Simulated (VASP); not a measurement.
## InSb: single point with PBEsol

InSb:

```xyz
2
Lattice="3.5221 0.0000 0.0000 0.0000 3.5221 0.0000 0.0000 0.0000 3.8077" Properties=species:S:1:pos:R:3 pbc="T T T"
In    0.0000    0.0000    0.0000
Sb    1.7610    1.7610    1.9038
```

This cell differs from its parent crystal: strain -0.0750 x Voigt [1, 1, 0, 0, 0, 0].

```json
{
  "Program": "VASP 6.6.1",
  "Task": "single point",
  "Functional": "PBEsol",
  "Potentials or basis": "VASP PAW PBE potentials, release 64 (In_d, Sb)",
  "Cutoff": "520 eV",
  "k mesh": "12 × 12 × 12",
  "Occupations": "gaussian, width 0.15 eV",
  "Spin": "no spin polarisation",
  "Dipole correction": "no",
  "Further INCAR settings": "ALGO = Normal; EDIFF = 1e-06; NBANDS = 16"
}
```

```yaml
Pressure: 6.6 GPa
Band_gap_on_the_k_mesh: zero (bands 9 and 10 overlap by 4.47 eV)
```

Stress tensor (GPa, compression positive):
```
6.73 0.00 0.00
0.00 6.73 0.00
0.00 0.00 6.28
```

Levels at points of the mesh, in eV from the Fermi level:
| k point | band 7 | band 8 | band 9 | band 10 | band 11 | band 12 |
| --- | --- | --- | --- | --- | --- | --- |
| (0.00, 0.00, 0.00) | -1.80 | -1.59 | -0.29 | -0.29 | 3.91 | 4.41 |
| (0.50, 0.00, 0.00) | -7.79 | 0.80 | 2.11 | 2.28 | 2.77 | 3.12 |
| (0.50, 0.50, 0.00) | -5.02 | -5.02 | -4.07 | 1.71 | 5.22 | 5.22 |
| (0.00, 0.00, 0.50) | -8.19 | 1.72 | 1.72 | 3.36 | 3.89 | 4.38 |
| (0.50, 0.00, 0.50) | -5.36 | -5.13 | -4.68 | 2.65 | 6.58 | 6.62 |
| (0.50, 0.50, 0.50) | -2.65 | -2.65 | -2.16 | -2.06 | -0.90 | -0.90 |

It took 40 s on 1 thread of Intel(R) Xeon(R) 6975P-C (Granite Rapids) (shared host), peak memory 0.28 GiB.

Caveat: the cell differs from its parent crystal (strain -0.0750 x Voigt [1, 1, 0, 0, 0, 0]); the cell stands under pressure; the PAW data sets were made with another functional, which shifts forces and pressure a little; spin-orbit coupling is left out, which moves the levels of the heavy elements.
